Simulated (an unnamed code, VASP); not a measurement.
**Two plane-wave programs on InP**

```
In P
1.0
     3.23217    0.00000    0.00000
     0.00000    5.41990    0.00000
     0.00000    0.00000    5.60419
In P
2 2
Direct
  0.25000 0.50000 0.26421
  0.75000 0.50000 0.73579
  0.75000 0.00000 0.86717
  0.25000 0.00000 0.13283
```

Change from the starting cell: the structure that the rattled cell fell into.

Alike in both runs: functional PBE; k mesh 6 × 4 × 4; occupations gaussian, width 0.1 eV; no spin polarisation.

The unnamed code relaxed the structure, and its values are those at the end. VASP's run is a single point on that final structure, the one shown.

```csv
,VASP,unnamed code
version,VASP 6.6.1,unnamed code
potentials or method,"VASP PAW PBE potentials, release 64 (In_d, P)","scalar-relativistic, plane waves, PAW"
plane-wave cutoff (eV),520,420
valence electrons in the cell,36,36
```

```csv
,VASP,unnamed code,unnamed code less VASP
gap on the k mesh at the Fermi level (eV),none,none,-
pressure (GPa),-0.1,0.0,+0.12
rms of the force components (eV/Å),0.042,0.019,-0.0236
```

A gap of «none» marks a metal or a gap that the smearing closes. The functional is the same, so the differences come from potentials, cutoffs and numerics.

Cost of the runs:

|  | unnamed code | VASP |
| --- | --- | --- |
| wall time | 13 s | not given |
| run on | 1 thread | 1 core |
| processor | AMD EPYC 7R43 (Zen 3) | virtual AMD Turin |
| launch command | `dft run input.yaml --threads 1 --pin off --max-ram 2560MiB --backend cpu --events-out ev --progress --plain --runs-dir out` | `mpirun -np 1 vasp_std > vasp.out` |

Each run was timed once on a host shared with other jobs, which can slow it. The unnamed code's time covers its whole relaxation, of 3 steps. The unnamed code was a development build. These times show the scale of the cost.
